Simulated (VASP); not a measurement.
Wanted: the native input for a VASP 6.6.1 run.

```yaml
Task: single point
Functional: PBE
Potentials_or_basis: VASP PAW PBE potentials, release 64 (Yb, Ru_pv)
Cutoff: 520 eV
k_mesh: 8 × 8 × 8
Occupations: gaussian, width 0.05 eV
Spin: no spin polarisation
Dipole_correction: no
Further_INCAR_settings: ALGO = Normal; EDIFF = 1e-06; NBANDS = 41
```

The structure of YbRu3 lies in POSCAR:

```
YbRu3
1.0
    4.0014744057      0.0000000000      0.0000000000
    0.0000000000      4.0014744057      0.0000000000
    0.0000000000      0.0000000000      4.0014744057
Yb Ru
1 3
Direct
    0.0000000000      0.0000000000      0.0000000000
    0.0000000000      0.5000000000      0.5000000000
    0.5000000000      0.5000000000      0.0000000000
    0.5000000000      0.0000000000      0.5000000000
```

One way to write it, as run:

INCAR

```
PREC = Accurate
ENCUT = 520
EDIFF = 1E-6
ISMEAR = 0
SIGMA = 0.05
LREAL = False
LASPH = True
NELM = 100
ALGO = Normal
ISIF = 2
LWAVE = False
LCHARG = False
GGA = PE
NBANDS = 41
```

KPOINTS

```
regular mesh
0
Gamma
  8 8 8
```

Potentials or basis: VASP PAW PBE potentials, release 64 (Yb, Ru_pv).

Launch:

```bash
$ cat potpaw_PBE.64/Yb/POTCAR potpaw_PBE.64/Ru_pv/POTCAR > POTCAR
$ mpirun -np 1 vasp_std > vasp.out
```

It gave:

```json
{"Pressure": "0.6 GPa", "Band gap on the k mesh": "zero (band 33 reaches 10.05 eV, above the bottom of band 34 at 8.14 eV)"}
```

Caveat: spin-orbit coupling is left out, which moves the levels of the heavy elements; without U or exact exchange the f levels are misplaced, which can close gaps and shift moments and volumes.

It took 2.3 min on 1 thread of Intel(R) Xeon(R) Platinum 8559C (Emerald Rapids), on a shared host, peak memory 0.23 GiB.
